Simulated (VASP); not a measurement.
Write the native input for VASP 6.6.1 that does the following.

| Item | Value |
| --- | --- |
| Task | single point |
| Functional | HSE06 |
| Potentials or basis | VASP PAW PBE potentials, release 64 (Mg, Be) |
| Cutoff | 520 eV |
| k mesh | 5 × 5 × 5 |
| Occupations | fermi-dirac, width 0.05 eV |
| Spin | no spin polarisation |
| Dipole correction | no |
| Grid for exact exchange (PRECFOCK) | Normal |
| Further INCAR settings | ALGO = Normal; EDIFF = 1e-06; NBANDS = 9 |
| Share of exact exchange | 0.25 |
| Screening parameter | 0.2079 1/Å |

Crystal: MgBe.

```
Mg Be
1.0
     2.90235    0.00000    0.00000
     0.00000    2.90235    0.00000
     0.00000    0.00000    2.90235
Mg Be
1 1
Direct
  0.50000 0.50000 0.50000
  0.00000 0.00000 0.00000
```

These files were run (other wordings do the same):

POSCAR

```
MgBe
1.0
    2.9023522700      0.0000000000      0.0000000000
    0.0000000000      2.9023522700      0.0000000000
    0.0000000000      0.0000000000      2.9023522700
Mg Be
1 1
Direct
    0.5000000000      0.5000000000      0.5000000000
    0.0000000000      0.0000000000      0.0000000000
```

INCAR.step1

```
SYSTEM = MgBe
ALGO = Normal
EDIFF = 1E-5
ENCUT = 520
GGA = PE
GGA_COMPAT = .False.
ISIF = 2
ISMEAR = -1
LASPH = .True.
LCHARG = .False.
LREAL = .False.
LWAVE = .True.
NBANDS = 9
NELM = 120
PREC = Accurate
SIGMA = 0.05
```

INCAR.step2

```
SYSTEM = MgBe
ALGO = Normal
EDIFF = 1E-6
ENCUT = 520
GGA = PE
GGA_COMPAT = .False.
HFSCREEN = 0.2079
ISIF = 2
ISMEAR = -1
ISTART = 1
LASPH = .True.
LCHARG = .False.
LHFCALC = .True.
LREAL = .False.
LWAVE = .False.
NBANDS = 9
NELM = 120
PREC = Accurate
PRECFOCK = Normal
SIGMA = 0.05
```

KPOINTS

```
k-points
0
Gamma
  5 5 5
  0 0 0
```

Potentials or basis: VASP PAW PBE potentials, release 64 (Mg, Be).

The run is started by

```bash
$ cat potpaw_PBE.64/Mg/POTCAR potpaw_PBE.64/Be/POTCAR > POTCAR
$ cp INCAR.step1 INCAR
$ mpirun -np 1 vasp_std > vasp.out
$ cp INCAR.step2 INCAR
$ mpirun -np 1 vasp_std > vasp.out
```

It gave:

The pressure is 16.0 GPa and the band gap on the k mesh is zero (bands 2 and 3 overlap by 5.59 eV).

Caveat: the k points lie up to 0.43 Å⁻¹ apart, too coarse for converged energies and pressures of a metal; the PAW data sets were made with another functional, which shifts forces and pressure a little.

Run time: 76 s on 1 thread of Intel Xeon 8481C (shared host), peak memory 0.25 GiB.
